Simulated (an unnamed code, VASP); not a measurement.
## B: VASP beside the unnamed code

Contents of INCAR:

```
PREC = Accurate
ENCUT = 500
EDIFF = 1E-6
ISMEAR = 0
SIGMA = 0.1
LREAL = False
LASPH = True
NELM = 120
ALGO = Normal
ISIF = 2
LWAVE = False
LCHARG = False
GGA = PE
NBANDS = 8
GGA_COMPAT = False
```

Contents of KPOINTS:

```
regular mesh
0
Gamma
  24 24 10
```

Contents of POSCAR:

```
B
1.0
    1.7841674118      0.0157304862      0.0064862719
   -0.8784607052      1.5215377378      0.0000004356
    0.0138509611      0.0079979303      3.7396504231
B
1
Direct
    0.0000000000      0.0000000000      0.0000000000
```

Input for the unnamed code:

```yaml
crystal:
  lattice:
    - [1.7841674118, 0.0157304862, 0.0064862719]
    - [-0.8784607052, 1.5215377378, 4.356e-07]
    - [0.0138509611, 0.0079979303, 3.7396504231]
  atoms:
    - { symbol: B, position: [0.0, 0.0, 0.0] }
basis:
  ecutwfc: 420
kpoints:
  mp_grid: { grid: [24, 24, 10] }
hamiltonian:
  xc: pbe
scf:
  occupations: { method: gaussian, width: 0.1 }
output:
  forces: true
  stress: true
  eigenvalues: true
```

Alike in both runs: task single point; functional PBE; k mesh 24 × 24 × 10; occupations gaussian, width 0.1 eV; no spin polarisation.

|  | VASP | unnamed code |
| --- | --- | --- |
| version | VASP 6.6.1 | unnamed code |
| potentials or method | VASP PAW PBE potentials, release 64 (B) | scalar-relativistic, plane waves, PAW |
| plane-wave cutoff (eV) | 500 | 420 |
| valence electrons in the cell | 3 | 3 |

|  | VASP | unnamed code | unnamed code less VASP |
| --- | --- | --- | --- |
| gap on the k mesh at the Fermi level (eV) | none | none | - |
| pressure (GPa) | -15.7 | -15.6 | +0.09 |
| traceless stress, the component that is largest in VASP (GPa) | 16.48 | 16.45 | -0.027 |

A gap of «none» marks a metal or a gap that the smearing closes. The functional is the same, so the differences come from potentials, cutoffs and numerics. The unnamed code's warnings: structure snapped to symmetry.

How long it took:

|  | VASP | unnamed code |
| --- | --- | --- |
| wall time | not given | 18 s |
| run on | 1 core | 1 thread |
| processor | Intel Xeon 8259CL | not recorded |
| launch command | `mpirun -np 1 vasp_std > vasp.out` | `dft run input.yaml --threads 1 --pin off --max-ram 1331MiB --backend cpu --events-out ev --progress --plain --runs-dir out` |

Each time is that of a single run on a host shared with other jobs, which can slow it. A time includes anything else that the run computed. The unnamed code was a development build. These times show the scale of the cost.
